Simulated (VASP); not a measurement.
# NaH: elastic constants with PBEsol

The system is NaH.

```
CELL_PARAMETERS angstrom
0.00000 2.36501 2.36501
2.36501 0.00000 2.36501
2.36501 2.36501 0.00000
ATOMIC_POSITIONS crystal
Na 0.00000 0.00000 0.00000
H 0.50000 0.50000 0.50000
```

```yaml
Program: VASP 6.6.1
Task: elastic constants
Functional: PBEsol
Potentials_or_basis: VASP PAW PBE potentials, release 64 (Na_pv, H)
Cutoff: 600 eV
k_mesh: 8 × 8 × 8
Occupations: gaussian, width 0.01 eV
Spin: no spin polarisation
Dipole_correction: no
Ions_in_elastic_constants: relaxed
Further_INCAR_settings: ALGO = Normal; EDIFF = 1e-08; NBANDS = 11; IBRION = 6; POTIM = 0.015; NSW = 1; ISIF = 3
```

```
Elastic constants C11, C12, C44                         : 56, 14, 23 GPa
Voigt bulk modulus                                      : 28 GPa
Highest phonon frequency at Γ, LO-TO splitting left out : 563 cm⁻¹
```

Phonon frequencies in cm⁻¹ (negative: imaginary):
| q point | frequencies |
| --- | --- |
| (0.000, 0.000, 0.000) | 0 0 0 563 563 563 |

Elastic tensor in Voigt notation (GPa, in the Cartesian axes of the cell as first typed):
```
56 14 14  0  0  0
14 56 14  0  0  0
14 14 56  0  0  0
 0  0  0 23  0  0
 0  0  0  0 23  0
 0  0  0  0  0 23
```

Clamped-ion elastic tensor (GPa):
```
56 14 14  0  0  0
14 56 14  0  0  0
14 14 56  0  0  0
 0  0  0 23  0  0
 0  0  0  0 23  0
 0  0  0  0  0 23
```

Run time: 2.2 min on 1 thread of Intel(R) Xeon(R) 6975P-C (Granite Rapids), with other jobs on the host, peak memory 0.22 GiB.

Note on the elastic constants: the cell is under a pressure of 1.0 GPa, the mean of the first three numbers on the first "in kB" line of OUTCAR. By the convention of its IBRION = 6 tables, VASP leaves the pressure out of the nine constants of the upper-left block (C11, C12, …, C33). The slopes of stress against strain, which give the moduli and decide stability, include it. So 1.0 GPa was added to those nine, and the others, such as C44, are unchanged. That makes C11 56 GPa in place of 55, and the Voigt bulk modulus 28 GPa in place of 27.

Caveat: the cell is under stress, which shifts elastic constants; the PAW data sets were made with another functional, which shifts forces and pressure a little.
